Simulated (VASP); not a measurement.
A run of VASP 6.6.1:

INCAR

```
  PREC = Accurate
  ENCUT = 600
  EDIFF = 1E-7
  ISMEAR = 0
  SIGMA = 0.1
  LREAL = False
  LASPH = True
  NELM = 120
  ALGO = Normal
  ISIF = 3
  LWAVE = False
  LCHARG = False
  GGA = PE
  IBRION = 2
  NSW = 50
  EDIFFG = -0.003
  GGA_COMPAT = False
  NELMIN = 4
```

The input KPOINTS:

```
regular mesh
0
Gamma
  14 14 14
```

The input POSCAR:

```
CoSi2
1.0
    0.0000000000      2.6906416231      2.6906416231
    2.6906416231      0.0000000000      2.6906416231
    2.6906416231      2.6906416231      0.0000000000
Co Si
1 2
Direct
    0.0000000000      0.0000000000      0.0000000000
    0.2500000000      0.2500000000      0.2500000000
    0.7500000000      0.7500000000      0.7500000000
```

Potentials or basis: VASP PAW PBE potentials, release 64 (Co, Si).

The run is started by

```console
$ cat potpaw_PBE.64/Co/POTCAR potpaw_PBE.64/Si/POTCAR > POTCAR
$ mpirun -np 1 vasp_std > vasp.out
```

Hardware: 1 thread of Intel Xeon 8481C (shared host).

Q: How long does it take, and how much memory?

A: It took 4.3 min on 1 thread of Intel Xeon 8481C (shared host), peak memory 0.22 GiB. Counts: scf iterations 36, k points 104, ion steps 3.
